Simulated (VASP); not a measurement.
# Ga36HN36 (a cell with a defect) in VASP: single point with PBE

Aim: the single point of Ga36HN36 (a cell with a defect) with PBE.

Everything below comes from runs of VASP 6.6.1. Logs are shortened: lines on timing, memory, paths and dates and some standing lists are left out, and cuts for length are marked.

**1. The cell of the first run**

The cell holds a defect, 73 atoms: a = 9.656 Å, b = 9.656 Å, c = 10.487 Å, α = 90.00°, β = 90.00°, γ = 120.00°.

**2. Single point, PBE**

INCAR

```
SYSTEM = Ga36HN36
PREC = Accurate ; ENCUT = 520
EDIFF = 1E-7 ; ISMEAR = 0
SIGMA = 0.01 ; LREAL = Auto
LASPH = .True. ; NELM = 80
ALGO = Normal ; ISIF = 2
LWAVE = .False. ; LCHARG = .False.
GGA = PE ; NELECT = 648.0
NBANDS = 366
```

KPOINTS

```
Automatic mesh
0
Gamma
  1 1 1
  0.25 0.25 0.25
```

POSCAR

```
Ga36HN36
1.0
    9.6558640376      0.0000000000      0.0000000000
   -4.8279320188      8.3622235521      0.0000000000
    0.0000000000      0.0000000000     10.4870679900
Ga N H
36 36 1
Direct
    0.2224181706      0.1092014543      0.2492812418
    0.1122486918      0.2222452717      0.4982776522
    0.2223687108      0.1106239535      0.7484559351
    0.1101611604      0.2208618563      0.9967666399
    0.2149182417      0.4402720446      0.2500749095
    0.1122728027      0.5573680556      0.4982579980
    0.2210971881      0.4436601418      0.7455352691
    0.1101298882      0.5565995084      0.9969058781
    0.2224618850      0.7792046247      0.2492355489
    0.1112320651      0.8892606389      0.4992757998
    0.2224370925      0.7779876817      0.7484667298
    0.1103737712      0.8888385336      0.9981476471
    0.5573288552      0.1119621029      0.2490094918
    0.4439945278      0.2205783528      0.5007529447
    0.5566520214      0.1115466079      0.7490892739
    0.4438843254      0.2219794140      0.9975475382
    0.5590124471      0.4322404474      0.2561530624
    0.4465627722      0.5570712867      0.4992498103
    0.5565239930      0.4437883607      0.7469235013
    0.4386271608      0.5533842280      0.9838079719
    0.5589544784      0.7933958741      0.2561385451
    0.4440991653      0.8910344604      0.5006824446
    0.5566254168      0.7792451626      0.7467602632
    0.4439844180      0.8896599570      0.9975299096
    0.8907883680      0.1122491768      0.2483762879
    0.7788913359      0.2232183073      0.4987634064
    0.8894982152      0.1115254471      0.7481284117
    0.7777586942      0.2226296052      0.9981534489
    0.8909116376      0.4447215648      0.2484293584
    0.7802698551      0.5567949054      0.4998965001
    0.8894688293      0.4443188927      0.7481795782
    0.7772859371      0.5553142451      0.9974753891
    0.8896079739      0.7777667769      0.2499007446
    0.7803786762      0.8910197525      0.4998464489
    0.8894175410      0.7778161025      0.7488375992
    0.7774053544      0.8895156058      0.9972842338
    0.2229708584      0.1113381018      0.4368956151
    0.1149208798      0.2237723631      0.1857012764
    0.2218230523      0.1109454049      0.9368659846
    0.1115665769      0.2219220862      0.6859378662
    0.2255866765      0.4464298045      0.4349596624
    0.1151266286      0.5570474722      0.1858634685
    0.2176376683      0.4424605377      0.9347052892
    0.1115834293      0.5558866484      0.6859378392
    0.2230166094      0.7789774176      0.4368548210
    0.1102891177      0.8881203439      0.1867259041
    0.2219034685      0.7782112082      0.9369167313
    0.1112646952      0.8887089266      0.6871496014
    0.5566740940      0.1121592356      0.4369747229
    0.4436785742      0.2194670286      0.1864960811
    0.5556958321      0.1116948635      0.9373286220
    0.4446149452      0.2214603627      0.6877519485
    0.5564233811      0.4438448542      0.4399666059
    0.4630883917      0.5655289539      0.1824681264
    0.5544603318      0.4441749120      0.9360324537
    0.4449404630      0.5556873307      0.6870008830
    0.5565752107      0.7802224577      0.4399526628
    0.4437795662      0.8908846255      0.1864895185
    0.5547176421      0.7782477476      0.9357938484
    0.4446590756      0.8895632085      0.6876650376
    0.8904304636      0.1124663374      0.4361644416
    0.7794901297      0.2227662966      0.1867669291
    0.8883416684      0.1111309498      0.9367955377
    0.7784836515      0.2224027873      0.6867994198
    0.8904479508      0.4454348448      0.4362917607
    0.7773217923      0.5545753558      0.1872880504
    0.8882499710      0.4446883510      0.9368591191
    0.7787615414      0.5557372855      0.6872859208
    0.8890767760      0.7782575579      0.4373778898
    0.7772569767      0.8884562180      0.1870074442
    0.8879553128      0.7776636779      0.9374141102
    0.7788825088      0.8894014007      0.6872141531
    0.5814084893      0.6243628788      0.1502637638
```

Potentials or basis: VASP PAW PBE potentials, release 64 (Ga_d, N, H).

On the command line:

```
> cat potpaw_PBE.64/Ga_d/POTCAR potpaw_PBE.64/N/POTCAR potpaw_PBE.64/H/POTCAR > POTCAR
> mpirun -np 1 vasp_std > vasp.out
```

OUTCAR:

```text
SYSTEM = Ga36HN36
   PREC = Accurate
   ENCUT = 520
   EDIFF = 1E-7
   ISMEAR = 0
   LREAL = Auto
   LASPH = .True.
   NELM = 80
   ISIF = 2
   GGA = PE
   NELECT = 648.0

 ion  position               nearest neighbor table
   1  0.222  0.109  0.249-  46 1.96  50 1.96  37 1.97  38 1.97
   2  0.112  0.222  0.498-  37 1.96  61 1.97  40 1.97  41 1.99
   3  0.222  0.111  0.748-  48 1.96  52 1.96  40 1.97  39 1.98
   4  0.110  0.221  0.997-  39 1.96  63 1.96  43 1.96  38 1.98
   5  0.215  0.440  0.250-  38 1.93  42 1.93  41 1.94  54 2.19
   6  0.112  0.557  0.498-  45 1.96  65 1.97  44 1.97  41 1.99
[... 45 lines left out ...]
  52  0.445  0.221  0.688-  19 1.96  14 1.96  15 1.96   3 1.96
  53  0.556  0.444  0.440-  17 1.93  18 1.97  14 1.97  30 1.97
  54  0.463  0.566  0.182-  73 1.05  21 2.06  17 2.07  20 2.09   5 2.19
  55  0.554  0.444  0.936-  20 1.95  16 1.97  32 1.97  19 1.98
  56  0.445  0.556  0.687-  18 1.97   7 1.97  19 1.97  23 1.97
  57  0.557  0.780  0.440-  21 1.93  18 1.97  22 1.97  34 1.97
  58  0.444  0.891  0.186-  21 1.92  13 1.96   9 1.96  24 1.98
  59  0.555  0.778  0.936-  20 1.95  24 1.97  36 1.97  23 1.98
  60  0.445  0.890  0.688-  23 1.96  22 1.96  11 1.96  15 1.96
[... 10 lines left out ...]
  71  0.888  0.778  0.937-  36 1.96  32 1.96  12 1.97  35 1.98
  72  0.779  0.889  0.687-  23 1.96  27 1.96  34 1.96  35 1.97
  73  0.581  0.624  0.150-  54 1.05

  LATTYP: Found a hexagonal cell.
 ALAT       =     9.6558640376
 C/A-ratio  =     1.0860828145

  Lattice vectors:

 A1 = (   9.6558640376,   0.0000000000,   0.0000000000)
 A2 = (  -4.8279320188,   8.3622235521,   0.0000000000)
 A3 = (   0.0000000000,   0.0000000000,  10.4870679900)

Analysis of symmetry for initial positions (statically):
=====================================================================
 Subroutine PRICEL returns:
 Original cell was already a primitive cell.

 Routine SETGRP: Setting up the symmetry group for a
 hexagonal supercell.

 Subroutine GETGRP returns: Found  1 space group operations
 (whereof  1 operations were pure point group operations)
 out of a pool of 24 trial point group operations.

The static configuration has the point symmetry C_1 .

Analysis of symmetry for dynamics (positions and initial velocities):
=====================================================================
 Subroutine PRICEL returns:
 Original cell was already a primitive cell.

 Routine SETGRP: Setting up the symmetry group for a
 hexagonal supercell.

 Subroutine GETGRP returns: Found  1 space group operations
[... 231 lines left out ...]
   NFREE  =      0    steps in history (QN), initial steepest desc. (CG)
   ISIF   =      2    stress and relaxation
   ISYM   =      2    0-nonsym 1-usesym 2-fastsym
   POTIM  = 0.5000    time-step for ionic-motion
   TEBEG  =    0.0;   TEEND  =   0.0 temperature during run
   PSTRESS=    0.0 pullay stress
   NELECT =     648.0000    total number of electrons
   NUPDOWN=      -1.0000    fix difference up-down
   EMIN   =  10.00;   EMAX   =-10.00  energy-range for DOS
   EFERMI =   0.00;   METHOD = LEGACY
   ISMEAR =     0;   SIGMA  =   0.01  broadening in eV -4-tet -1-fermi 0-gaus
   EFERMI_NEDOS =   21; number of points for ismear=-14 and -15
   IALGO  =     38    algorithm
   IMIX   =      4    mixing-type and parameters
     AMIX     =   0.40;   BMIX     =  1.00
     AMIX_MAG =   1.60;   BMIX_MAG =  1.00
  volume/ion in A,a.u.               =      11.60        78.28
  Fermi-wavevector in a.u.,A,eV,Ry     =   1.497422  2.829717 30.507965  2.242272
  Thomas-Fermi vector in A             =   2.609312
   LORBIT       =      0    0 simple, 1 ext, 2 COOP (PROOUT), +10 PAW based schemes
   GGA     = PE    functional components
   LHFCALC =     F    Hartree Fock is set to
   AEXX    =    0.0000 exact exchange contribution
   IVDW    =     0    specifies the selected vdW correction
   LEPSILON=     F    determine dielectric tensor
   LRPA    =     F    only Hartree local field effects (RPA)
 non-spin polarized calculation
 Gauss-broadening in eV      SIGMA  =   0.01
  energy-cutoff  :      520.00
  volume of cell :      846.77
 maximum number of plane-waves:     22813
   NGX = 35   NGY = 35   NGZ = 39

 number of electron     647.9999827 magnetization

 Free energy of the ion-electron system (eV)
  ---------------------------------------------------
  ext. energy  EPLUGINS =         0.00000000
  ---------------------------------------------------
  free energy    TOTEN  =      -447.98958855 eV

  energy without entropy =     -447.98958855  energy(sigma->0) =     -447.98958855

 E-fermi :   4.7711     XC(G=0): -11.5173

 val. band max:        4.7160179164   @ k =   0.2500   0.2500   0.2500
 cond. band min:       8.1651576803   @ k =   0.5000   0.2500   0.2500
 fundamental gap:      3.4491397638
 Fermi energy:         4.7711404854

 k-point     1 :       0.2500    0.2500    0.2500
  band No.  band energies     occupation
      1     -11.4079      2.00000
      2     -10.4946      2.00000
      3     -10.3410      2.00000
      4     -10.3146      2.00000
      5     -10.2430      2.00000
      6     -10.1410      2.00000
[... 2023 lines left out ...]
    335       9.9720      0.00000
    336      10.0787      0.00000
 [bands above 336 left out]

------------------------ aborting loop because EDIFF is reached ----------------------------------------

  FORCE on cell =-STRESS in cart. coord.  units (eV):
  Direction    XX          YY          ZZ          XY          YZ          ZX
  --------------------------------------------------------------------------------------
  -------------------------------------------------------------------------------------
  Total       -9.4492176     -7.5180067     -2.8932296     -1.9535763      0.7119573      1.2841134
  in kB      -17.8788440    -14.2248041     -5.4742734     -3.6963575      1.3470928      2.4296681
  external PRESSURE =     -12.5259738 kB  Pullay stress =       0.0000000 kB

 VOLUME and BASIS-vectors are now :
 -----------------------------------------------------------------------------
  energy-cutoff  :      520.00
  volume of cell :      846.77
      direct lattice vectors                 reciprocal lattice vectors
     9.655864038  0.000000000  0.000000000     0.103564010  0.059792709  0.000000000
    -4.827932019  8.362223552  0.000000000     0.000000000  0.119585418  0.000000000
     0.000000000  0.000000000 10.487067990     0.000000000  0.000000000  0.095355537

 POSITION                                       TOTAL-FORCE (eV/Angst)
 -----------------------------------------------------------------------------------
      1.62042      0.91317      2.61423        -0.013159     -0.001777     -0.004789
      0.01087      1.85846      5.22547         0.003501     -0.013532     -0.009578
      1.61308      0.92506      7.84911        -0.007277      0.002428      0.007104
     -0.00260      1.84690     10.45316         0.003011     -0.008116      0.004415
     -0.05038      3.68165      2.62255        -0.028567      0.006509      0.008519
     -1.60684      4.66084      5.22527         0.000236     -0.002001     -0.006569
[... 65 lines left out ...]
      3.22681      7.43737      7.20686        -0.006444      0.003646      0.005800
      2.59962      5.22106      1.57583         0.004163     -0.019834      0.004885
 -----------------------------------------------------------------------------------
    total drift:                                0.008425      0.005277     -0.023263

  FREE ENERGIE OF THE ION-ELECTRON SYSTEM (eV)
  ---------------------------------------------------
  free  energy   TOTEN  =      -447.9895885467 eV

  energy  without entropy=     -447.9895885467  energy(sigma->0) =     -447.98958855
```

Run time: 89 min. Hardware: 1 thread of Intel Xeon Platinum 8375C at 2.90GHz (Ice Lake), shared host; peak memory 1.6 GiB.

What came out:

```
Free energy   : -447.9896 eV
Largest force : 0.052 eV/Å
```

Forces in eV/Å, atoms in the order of the input:
```
Ga  -0.013 -0.002 -0.005
Ga   0.004 -0.014 -0.010
Ga  -0.007  0.002  0.007
Ga   0.003 -0.008  0.004
Ga  -0.029  0.007  0.009
Ga   0.000 -0.002 -0.007
Ga  -0.010  0.007  0.002
Ga   0.006 -0.009 -0.001
Ga  -0.012  0.009 -0.003
Ga   0.000 -0.008 -0.009
Ga  -0.008  0.003  0.007
Ga  -0.004 -0.012  0.006
Ga  -0.006  0.003 -0.001
Ga   0.007 -0.007 -0.007
Ga  -0.004  0.002  0.007
Ga   0.002 -0.002  0.004
Ga  -0.007 -0.021  0.007
Ga   0.012  0.000 -0.012
Ga  -0.005  0.004  0.009
Ga   0.003 -0.013 -0.011
Ga  -0.016  0.041  0.010
Ga   0.004 -0.010 -0.006
Ga  -0.006  0.008  0.007
Ga   0.011 -0.015  0.007
Ga  -0.008 -0.025 -0.012
Ga   0.015 -0.007 -0.010
Ga  -0.010 -0.001  0.007
Ga   0.009 -0.007  0.005
Ga  -0.011 -0.007  0.002
Ga   0.011  0.000 -0.014
Ga  -0.007  0.004  0.004
Ga   0.005 -0.005  0.002
Ga  -0.021  0.007 -0.003
Ga   0.012 -0.008 -0.013
Ga  -0.015  0.005  0.010
Ga   0.007 -0.009  0.014
N    0.011 -0.004  0.002
N    0.008  0.030  0.002
N    0.012 -0.001 -0.005
N   -0.004  0.010  0.000
N    0.014 -0.001 -0.002
N   -0.002  0.015 -0.012
N    0.005  0.004 -0.001
N   -0.006  0.006  0.002
N    0.012 -0.003  0.006
N   -0.003  0.009 -0.001
N    0.009 -0.006 -0.006
N   -0.005  0.010  0.002
N    0.009 -0.005  0.001
N   -0.002  0.017 -0.006
N    0.012  0.000 -0.005
N   -0.011  0.006 -0.002
N    0.009 -0.002 -0.001
N    0.022 -0.046 -0.011
N    0.018 -0.005 -0.005
N   -0.009  0.004  0.011
N    0.003 -0.011  0.010
N   -0.008  0.008 -0.009
N    0.001 -0.008 -0.001
N   -0.015  0.011  0.002
N    0.008  0.002  0.015
N   -0.018  0.014 -0.003
N    0.009 -0.002 -0.006
N   -0.011  0.007  0.003
N    0.010 -0.007  0.002
N   -0.011  0.021 -0.015
N    0.018 -0.002 -0.003
N   -0.008  0.005  0.002
N    0.012 -0.007  0.005
N   -0.013  0.042  0.018
N    0.014 -0.004 -0.006
N   -0.006  0.004  0.006
H    0.004 -0.020  0.005
```

Caveat: the cell carries a net charge on a neutralising background, which shifts energy and pressure; the cell is charged against a uniform background, so pressure and absolute levels hang on convention.
